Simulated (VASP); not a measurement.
Write the native input for VASP 6.6.1 that does the following.

| Item | Value |
| --- | --- |
| Task | single point |
| Functional | revpbe exchange, pbe correlation |
| Potentials or basis | VASP PAW PBE potentials, release 64 (N) |
| Cutoff | 520 eV |
| k mesh | 1 × 1 × 1 |
| Occupations | fermi-dirac, width 0.02 eV |
| Spin | no spin polarisation |
| Dipole correction | no |
| Further INCAR settings | ALGO = Normal; EDIFF = 1e-06; NBANDS = 12; NELMDL = -8 |

The structure of N2 lies in POSCAR:

```
N
1.0
    9.0000000000      0.0000000000      0.0000000000
    0.0000000000      9.5000000000      0.0000000000
    0.0000000000      0.0000000000     10.0000000000
N
2
Direct
    0.5000000000      0.5000000000      0.4447487403
    0.5000000000      0.5000000000      0.5552512597
```

One way to write it, as run:

INCAR

```
PREC = Accurate ; ENCUT = 520
EDIFF = 1E-6 ; ISMEAR = -1
SIGMA = 0.02 ; LREAL = False
LASPH = True ; NELM = 120
ALGO = Normal ; ISIF = 2
LWAVE = False ; LCHARG = True
GGA = LIBXC ; LIBXC1 = GGA_X_PBE_R
LIBXC2 = GGA_C_PBE ; LELF = True
LVHAR = True ; NBANDS = 12
GGA_COMPAT = False ; NELMDL = -8
```

KPOINTS

```
regular mesh
0
Gamma
  1 1 1
```

Potentials or basis: VASP PAW PBE potentials, release 64 (N).

Run with:

```sh
$ cat potpaw_PBE.64/N/POTCAR > POTCAR
$ mpirun -np 1 vasp_gam > vasp.out
```

It gave:

```json
{
 "Largest force": "1.777 eV/Å",
 "Gap between the frontier levels": "8.19 eV"
}
```

Caveat: the standard files for N, O and F lose accuracy on very short bonds; the PAW data sets were made with another functional, which shifts forces and pressure a little.

Wall time 82 s on 1 thread of Intel(R) Xeon(R) Platinum 8488C (Sapphire Rapids) (shared host), peak memory 0.75 GiB.
